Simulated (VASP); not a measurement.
Write the native input for VASP 6.6.1 that does the following.

| Quantity | Value |
| --- | --- |
| Task | electric field gradients |
| Functional | PBEsol |
| Potentials or basis | VASP PAW PBE potentials, release 64 (Al, As) |
| Cutoff | 400 eV |
| k mesh | 11 × 11 × 11 |
| Occupations | fermi-dirac, width 0.05 eV |
| Spin | no spin polarisation |
| Dipole correction | no |
| Further INCAR settings | ALGO = Normal; EDIFF = 1e-08; NBANDS = 11 |

The structure of AlAs lies in POSCAR:

```
AlAs
1.0
    0.0000000000      2.7726205221      2.7726205221
    2.7726205221      0.0000000000      2.7726205221
    2.7726205221      2.7726205221      0.0000000000
Al As
1 1
Direct
    0.0000000000      0.0000000000      0.0000000000
    0.7500000000      0.7500000000      0.7500000000
```

One way to write it, as run:

INCAR

```
SYSTEM = AlAs
PREC = Accurate
ENCUT = 400
EDIFF = 1E-8
ISMEAR = -1
SIGMA = 0.05
LREAL = .FALSE.
LASPH = .TRUE.
NELM = 120
ALGO = Normal
ISIF = 2
LWAVE = .FALSE.
LCHARG = .FALSE.
GGA = PS
LEFG = .TRUE.
NBANDS = 11
GGA_COMPAT = .FALSE.
```

KPOINTS

```
Automatic mesh
0
G
  11 11 11
  0 0 0
```

Potentials or basis: VASP PAW PBE potentials, release 64 (Al, As).

The run is started by

```bash
$ cat potpaw_PBE.64/Al/POTCAR potpaw_PBE.64/As/POTCAR > POTCAR
$ mpirun -np 1 vasp_std > vasp.out
```

Results of the run:

| Property | Result |
| --- | --- |
| Pressure | 6.1 GPa |
| Band gap on the k mesh | 1.26 eV (least direct gap 2.47 eV) |
| Largest electric field gradient by atom | under 0.05 V/Å² on every atom |

Caveat: the cell stands under pressure; the PAW data sets were made with another functional, which shifts forces and pressure a little; an odd mesh through Γ misses points on the zone boundary, where band edges can lie.

Wall time 19 s on 1 thread of AMD EPYC 7R43 64-Core Processor (Zen 3), on a shared host, peak memory 0.13 GiB.
